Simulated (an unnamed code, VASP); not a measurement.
# BaZrO3: VASP beside the unnamed code

Contents of POSCAR:

```
BaZrO3
1.0
    3.9349421548      0.0000000000      0.0000000000
    0.0000000000      3.9349421548      0.0000000000
    0.0000000000      0.0000000000      4.7219305857
Ba Zr O
1 1 3
Direct
    0.5000000000      0.5000000000      0.5000000000
    0.0000000000      0.0000000000      0.0000000000
    0.5000000000      0.0000000000      0.0000000000
    0.0000000000      0.5000000000      0.0000000000
    0.0000000000      0.0000000000      0.5000000000
```

The input INCAR.step1:

```
SYSTEM = BaZrO3
  PREC = Accurate
  ENCUT = 520
  ISMEAR = 0
  SIGMA = 0.05
  LREAL = .FALSE.
  LASPH = .TRUE.
  NELM = 80
  NBANDS = 28
  GGA = PE
  ALGO = Normal
  EDIFF = 1E-4
  LWAVE = .TRUE.
  LCHARG = .FALSE.
```

Contents of INCAR.step2:

```
SYSTEM = BaZrO3
  PREC = Accurate
  ENCUT = 520
  EDIFF = 1E-6
  ISMEAR = 0
  SIGMA = 0.05
  LREAL = .FALSE.
  LASPH = .TRUE.
  NELM = 80
  ALGO = Normal
  ISIF = 2
  LWAVE = .FALSE.
  LCHARG = .FALSE.
  METAGGA = R2SCAN
  LMIXTAU = .TRUE.
  NBANDS = 28
  ISTART = 1
```

The input KPOINTS:

```
regular mesh
0
G
  6 6 6
  0 0 0
```

Input for the unnamed code:

```yaml
crystal:
  lattice:
    - [3.9349421548, 0.0, 0.0]
    - [0.0, 3.9349421548, 0.0]
    - [0.0, 0.0, 4.7219305857]
  atoms:
    - { symbol: Ba, position: [0.5, 0.5, 0.5] }
    - { symbol: Zr, position: [0.0, 0.0, 0.0] }
    - { symbol: O, position: [0.5, 0.0, 0.0] }
    - { symbol: O, position: [0.0, 0.5, 0.0] }
    - { symbol: O, position: [0.0, 0.0, 0.5] }
basis:
  ecutwfc: 500
kpoints:
  mp_grid: { grid: [6, 6, 6] }
hamiltonian:
  xc: r2scan
scf:
  occupations: { method: gaussian, width: 0.05 }
output:
  forces: true
  stress: true
  eigenvalues: true
```

Alike in both runs: task single point; functional r2SCAN; k mesh 6 × 6 × 6; occupations gaussian, width 0.05 eV; no spin polarisation.

|  | VASP | unnamed code |
| --- | --- | --- |
| version | VASP 6.6.1 | unnamed code |
| potentials or method | VASP PAW PBE potentials, release 64 (Ba_sv, Zr_sv, O) | scalar-relativistic, plane waves, PAW |
| plane-wave cutoff (eV) | 520 | 500 |
| valence electrons in the cell | 40 | 40 |

The unnamed code gave:

| Item | Value |
| --- | --- |
| gap on the k mesh at the Fermi level (eV) | 3.43 |
| least direct gap on the mesh (eV) | 3.66 |
| pressure (GPa) | 11.5 |
| traceless stress, the component that is largest in VASP (GPa) | -25.93 |

What did VASP give for the same quantities?

gap on the k mesh at the Fermi level (eV): 3.39; least direct gap on the mesh (eV): 3.61; pressure (GPa): 12.8; traceless stress, the component that is largest in VASP (GPa): -26.71.

VASP's potentials were made for PBE, not for r2SCAN.

Spin-orbit coupling is off throughout.

Run times:

- unnamed code: 13 s of wall time on 1 thread of a virtual AMD Turin (Zen 5), started by `dft run input.yaml --threads 1 --pin off --max-ram 2560MiB --backend cpu --events-out ev --progress --plain --runs-dir out`.

Each time is that of a single run on a shared host, so it is rough. A time includes anything else that the run computed. The unnamed code was a development build. These times show the scale of the cost.
